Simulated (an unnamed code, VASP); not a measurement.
# One calculation of Ti3Ni, two programs

File INCAR:

```
SYSTEM = Ti3Ni
PREC = Accurate
ENCUT = 520
EDIFF = 1E-6
ISMEAR = -1
SIGMA = 0.05
LREAL = .FALSE.
LASPH = .TRUE.
NELM = 150
ALGO = Normal
ISIF = 2
LWAVE = .FALSE.
LCHARG = .FALSE.
ISPIN = 2
MAGMOM = 1 1 1 1
LORBIT = 11
LMAXMIX = 4
GGA = PS
NBANDS = 35
```

Contents of KPOINTS:

```
Automatic mesh
0
G
  7 7 7
  0 0 0
```

POSCAR

```
Ti3Ni
1.0
    3.8548427654      0.0000000000      0.0000000000
    0.0000000000      3.8548427654      0.0000000000
    0.0000000000      0.0000000000      3.8548427654
Ni Ti
1 3
Direct
    0.0000000000      0.0000000000      0.0000000000
    0.5000000000      0.5000000000      0.0000000000
    0.5000000000      0.0000000000      0.5000000000
    0.0000000000      0.5000000000      0.5000000000
```

The input input.yaml:

```yaml
crystal:
  lattice:
    - [3.8548427654, 0.0, 0.0]
    - [0.0, 3.8548427654, 0.0]
    - [0.0, 0.0, 3.8548427654]
  atoms:
    - { symbol: Ni, position: [0.0, 0.0, 0.0], spin: 1.0 }
    - { symbol: Ti, position: [0.5, 0.5, 0.0], spin: 1.0 }
    - { symbol: Ti, position: [0.5, 0.0, 0.5], spin: 1.0 }
    - { symbol: Ti, position: [0.0, 0.5, 0.5], spin: 1.0 }
hamiltonian:
  xc: pbesol
  pseudopotentials: { kind: paw }
magnetization:
  spin_polarized: true
kpoints:
  mp_grid: { grid: [7, 7, 7] }
scf:
  occupations: { method: fermi_dirac, width: 0.05 }
output:
  forces: true
  stress: true
  eigenvalues: true
```

Alike in both runs: task single point; functional PBEsol; k mesh 7 × 7 × 7; occupations fermi-dirac, width 0.05 eV; collinear spin.

```csv
,VASP,unnamed code
version,VASP 6.6.1,unnamed code
potentials or method,"VASP PAW PBE potentials, release 64 (Ni, Ti_sv)",unnamed-code PAW
plane-wave cutoff (eV),520,420
valence electrons in the cell,46,54
```

The unnamed code gave:

| Quantity | Value |
| --- | --- |
| gap on the k mesh at the Fermi level (eV) | none |
| pressure (GPa) | 3.2 |
| net moment per atom (μB) | 0.00 |

Problem. Which values does VASP return?

Solution. gap on the k mesh at the Fermi level (eV): none; pressure (GPa): 3.0; net moment per atom (μB): 0.00.

VASP's potentials were made for PBE, not for PBEsol. A gap of «none» marks a metal or a gap that the smearing closes. With one functional, cell and mesh, what is left measures potentials, basis and numerics. VASP's potentials hold 46 valence electrons a cell and the unnamed code's 54, so a difference there can come from the potentials and not from the codes.

Time and hardware:

|  | VASP | unnamed code |
| --- | --- | --- |
| wall time | not given | 3.8 s |
| run on | 1 core | 2 threads |
| processor | Intel Xeon Platinum 8375C (Ice Lake) | Arm Neoverse V2 |
| launch command | `mpirun -np 1 vasp_std > vasp.out` | `dft run input.yaml --threads 2 --pin off --max-ram 5632MiB --backend cpu --events-out ev --progress --plain --runs-dir out` |

Each time is that of a single run on a host shared with other jobs, which can slow it. A run may also have computed things that aren't shown. The unnamed code was a development build.
